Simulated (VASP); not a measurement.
# MnS (F-43m) in VASP: a series of runs, part 2 of 2

VASP 6.6.1. Earlier steps stand in the parts before.

## (3) Single point, PBE (15.11 Å³/atom)

This run uses another cell than the first one, of 15.11 Å³/atom.

Contents of INCAR:

```
SYSTEM = MnS
PREC = Accurate ; ENCUT = 520
EDIFF = 1E-6 ; ISMEAR = 0
SIGMA = 0.05 ; LREAL = .FALSE.
LASPH = .TRUE. ; NELM = 60
ALGO = Normal ; ISIF = 2
LWAVE = .FALSE. ; LCHARG = .FALSE.
GGA = PE ; NBANDS = 16
```

Contents of KPOINTS:

```
regular mesh
0
G
  10 10 10
  0 0 0
```

Contents of POSCAR:

```
MnS
1.0
    0.0000000000      2.4720496165      2.4720496165
    2.4720496165      0.0000000000      2.4720496165
    2.4720496165      2.4720496165      0.0000000000
Mn S
1 1
Direct
    0.0000000000      0.0000000000      0.0000000000
    0.2500000000      0.2500000000      0.2500000000
```

Potentials or basis: VASP PAW PBE potentials, release 64 (Mn_pv, S).

The run is started by

```bash
$ cat potpaw_PBE.64/Mn_pv/POTCAR potpaw_PBE.64/S/POTCAR > POTCAR
$ mpirun -np 1 vasp_std > vasp.out
```

OUTCAR:

```text
SYSTEM = MnS
   PREC = Accurate
   ENCUT = 520
   EDIFF = 1E-6
   ISMEAR = 0
   LREAL = .FALSE.
   LASPH = .TRUE.
   NELM = 60
   ISIF = 2
   GGA = PE

 ion  position               nearest neighbor table
   1  0.000  0.000  0.000-   2 2.14   2 2.14   2 2.14   2 2.14
   2  0.250  0.250  0.250-   1 2.14   1 2.14   1 2.14   1 2.14

  LATTYP: Found a face centered cubic cell.
 ALAT       =     4.9440992330

  Lattice vectors:

 A1 = (   0.0000000000,   2.4720496165,   2.4720496165)
[... 642 lines left out ...]

------------------------ aborting loop because EDIFF is reached ----------------------------------------

  FORCE on cell =-STRESS in cart. coord.  units (eV):
  Direction    XX          YY          ZZ          XY          YZ          ZX
  --------------------------------------------------------------------------------------
  -------------------------------------------------------------------------------------
  Total        0.5829425      0.5829425      0.5829425     -0.0000000     -0.0000000      0.0000000
  in kB       30.9125458     30.9125458     30.9125458     -0.0000000     -0.0000000      0.0000000
  external PRESSURE =      30.9125458 kB  Pullay stress =       0.0000000 kB

 VOLUME and BASIS-vectors are now :
 -----------------------------------------------------------------------------
  energy-cutoff  :      520.00
  volume of cell :       30.21
      direct lattice vectors                 reciprocal lattice vectors
     0.000000000  2.472049617  2.472049617    -0.202261313  0.202261313  0.202261313
     2.472049617  0.000000000  2.472049617     0.202261313 -0.202261313  0.202261313
     2.472049617  2.472049617  0.000000000     0.202261313  0.202261313 -0.202261313

 POSITION                                       TOTAL-FORCE (eV/Angst)
 -----------------------------------------------------------------------------------
      0.00000      0.00000      0.00000         0.000000      0.000000      0.000000
      1.23602      1.23602      1.23602        -0.000000     -0.000000     -0.000000
 -----------------------------------------------------------------------------------
    total drift:                                0.000000      0.000000      0.000001

  FREE ENERGIE OF THE ION-ELECTRON SYSTEM (eV)
  ---------------------------------------------------
  free  energy   TOTEN  =       -13.6716660656 eV

  energy  without entropy=      -13.6672073466  energy(sigma->0) =      -13.66943671
```

OSZICAR:

```text
N       E                     dE             d eps       ncg     rms          rms(c)
DAV:   1     0.146885529265E+03    0.14689E+03   -0.10659E+04  1504   0.126E+03
DAV:   2    -0.881078317748E+01   -0.15570E+03   -0.15054E+03  1696   0.339E+02
DAV:   3    -0.151410566188E+02   -0.63303E+01   -0.62580E+01  1856   0.747E+01
DAV:   4    -0.152133582663E+02   -0.72302E-01   -0.72294E-01  1744   0.840E+00
DAV:   5    -0.152147424393E+02   -0.13842E-02   -0.13842E-02  1840   0.118E+00    0.159E+01
DAV:   6    -0.155325201202E+02   -0.31778E+00   -0.20498E+01  1504   0.553E+01    0.130E+01
DAV:   7    -0.136939055575E+02    0.18386E+01   -0.77923E+00  1504   0.373E+01    0.519E+00
DAV:   8    -0.136710000970E+02    0.22905E-01   -0.22642E-01  1536   0.514E+00    0.693E-01
DAV:   9    -0.136715709981E+02   -0.57090E-03   -0.18058E-02  1704   0.129E+00    0.241E-01
DAV:  10    -0.136716393303E+02   -0.68332E-04   -0.48840E-04  1800   0.195E-01    0.168E-01
DAV:  11    -0.136716695898E+02   -0.30259E-04   -0.13181E-04  1632   0.106E-01    0.439E-02
DAV:  12    -0.136716666660E+02    0.29238E-05   -0.39867E-05  1768   0.814E-02    0.226E-02
DAV:  13    -0.136716660656E+02    0.60037E-06   -0.65719E-06  1624   0.284E-02
   1 F= -.13671666E+02 E0= -.13669437E+02  d E =-.445872E-02
```

stdout:

```text
POSCAR found type information on POSCAR MnS
 POSCAR found :  2 types and       2 ions
 scaLAPACK will be used
 LDA part: xc-table for (Slater+PW92), standard interpolation
 POSCAR, INCAR and KPOINTS ok, starting setup
 FFT: planning ... GRIDC
 FFT: planning ... GRID_SOFT
 FFT: planning ... GRID
 WAVECAR not read
 entering main loop
```

It took 22 s on 1 thread of Intel Xeon Platinum 8259CL at 2.50GHz (Skylake/Cascade Lake), shared host; peak memory 0.16 GiB.

What came out:

- Free energy: -13.6717 eV
- Pressure: 3.1 GPa
- Band gap on the k mesh: zero (an odd number of electrons rules out a gap without spin polarisation)

Levels at points of the mesh, in eV from the Fermi level:
| k point | band 7 | band 8 | band 9 | band 10 | band 11 | band 12 |
| --- | --- | --- | --- | --- | --- | --- |
| (0.00, 0.00, 0.00) | -4.67 | -0.72 | -0.72 | 3.75 | 3.75 | 3.75 |
| (0.50, 0.00, 0.00) | -4.38 | -0.46 | -0.46 | -0.26 | 1.98 | 1.98 |
| (0.50, 0.50, 0.00) | -4.02 | -1.67 | -0.14 | -0.05 | 0.31 | 0.31 |

Caveat: the cell stands under pressure; the run has no spin polarisation; semilocal functionals often make such compounds metallic where correlation or magnetic order opens a gap, which also shifts bond lengths. With open d or f shells a metallic result of PBE can be an artefact of self-interaction; +U or a hybrid may open a gap.

## (4) Single point, PBE (15.72 Å³/atom)

This run uses another cell than the first one, of 15.72 Å³/atom.

Changes to INCAR since step 3:

```diff
@@ -4,3 +4,3 @@
 SIGMA = 0.05 ; LREAL = .FALSE.
-LASPH = .TRUE. ; NELM = 60
+LASPH = .TRUE. ; NELM = 100
 ALGO = Normal ; ISIF = 2
```

KPOINTS is that of step 3.

Contents of POSCAR:

```
MnS
1.0
    0.0000000000      2.5052354505      2.5052354505
    2.5052354505      0.0000000000      2.5052354505
    2.5052354505      2.5052354505      0.0000000000
Mn S
1 1
Direct
    0.0000000000      0.0000000000      0.0000000000
    0.2500000000      0.2500000000      0.2500000000
```

The run is started by

```bash
$ cat potpaw_PBE.64/Mn_pv/POTCAR potpaw_PBE.64/S/POTCAR > POTCAR
$ mpirun -np 1 vasp_std > vasp.out
```

Wall time 24 s (1 thread of Intel Xeon Platinum 8259CL at 2.50GHz (Skylake/Cascade Lake), shared host); peak memory 0.16 GiB.

It converged, with:

```
Free energy            : -13.6744 eV
Pressure               : -2.3 GPa
Band gap on the k mesh : zero (an odd number of electrons rules out a gap without spin polarisation)
```

Levels at points of the mesh, in eV from the Fermi level:
```csv
k point,band 6,band 7,band 8,band 9,band 10,band 11,band 12,band 13
"(0.00, 0.00, 0.00)",-4.53,-4.53,-0.67,-0.67,3.52,3.52,3.52,3.61
"(0.50, 0.00, 0.00)",-4.26,-4.26,-0.43,-0.43,-0.25,1.87,1.87,5.39
"(0.50, 0.50, 0.00)",-3.95,-3.95,-1.53,-0.15,-0.05,0.31,0.31,5.39
```

Caveat: the run has no spin polarisation; semilocal functionals often make such compounds metallic where correlation or magnetic order opens a gap, which also shifts bond lengths.

## (5) Single point, PBE (16.03 Å³/atom)

This run uses another cell than the first one, of 16.03 Å³/atom.

Contents of INCAR:

```
SYSTEM = MnS
PREC = Accurate
ENCUT = 520
EDIFF = 1E-6
ISMEAR = 0
SIGMA = 0.05
LREAL = .FALSE.
LASPH = .TRUE.
NELM = 80
ALGO = Normal
ISIF = 2
LWAVE = .FALSE.
LCHARG = .TRUE.
GGA = PE
LELF = .TRUE.
LVHAR = .TRUE.
NBANDS = 16
```

KPOINTS is that of step 4.

Contents of POSCAR:

```
MnS
1.0
    0.0000000000      2.5215036690      2.5215036690
    2.5215036690      0.0000000000      2.5215036690
    2.5215036690      2.5215036690      0.0000000000
Mn S
1 1
Direct
    0.0000000000      0.0000000000      0.0000000000
    0.2500000000      0.2500000000      0.2500000000
```

The run is started by

```bash
$ cat potpaw_PBE.64/Mn_pv/POTCAR potpaw_PBE.64/S/POTCAR > POTCAR
$ mpirun -np 1 vasp_std > vasp.out
```

Run time: 23 s. Hardware: 1 thread of Intel Xeon Platinum 8259CL at 2.50GHz (Skylake/Cascade Lake), shared host; peak memory 0.16 GiB.

The run converged. Its results:

```
Free energy            : -13.6612 eV
Pressure               : -4.6 GPa
Band gap on the k mesh : zero (an odd number of electrons rules out a gap without spin polarisation)
```

Levels at points of the mesh, in eV from the Fermi level:
```csv
k point,band 7,band 8,band 9,band 10,band 11,band 12
"(0.00, 0.00, 0.00)",-4.46,-0.65,-0.65,3.42,3.42,3.42
"(0.50, 0.00, 0.00)",-4.20,-0.42,-0.42,-0.24,1.81,1.81
"(0.50, 0.50, 0.00)",-3.92,-1.47,-0.15,-0.05,0.30,0.30
```

Caveat: the cell stands under tension; the run has no spin polarisation; semilocal functionals often make such compounds metallic where correlation or magnetic order opens a gap, which also shifts bond lengths.

## (6) Summary

```tsv
cell	gap on the mesh (eV)	pressure (GPa)
a = 3.472 Å, angles 60.0°, 2 atoms	none	6.3
a = 3.496 Å, angles 60.0°, 2 atoms	none	3.1
a = 3.543 Å, angles 60.0°, 2 atoms	none	-2.3
a = 3.566 Å, angles 60.0°, 2 atoms	none	-4.6
```

Alike in all rows: task single point; level PBE; potentials or basis VASP PAW PBE potentials, release 64 (Mn_pv, S); no spin polarisation; k mesh 10 × 10 × 10; cutoff (eV) 520; smearing gaussian 0.05 eV.

Caveats: the run has no spin polarisation; semilocal functionals often make such compounds metallic where correlation or magnetic order opens a gap, which also shifts bond lengths; the cell stands under pressure (at least some runs); the cell stands under tension (at least some runs).

Total energies depend on the potentials used, so only differences within one code and one set of settings carry meaning.
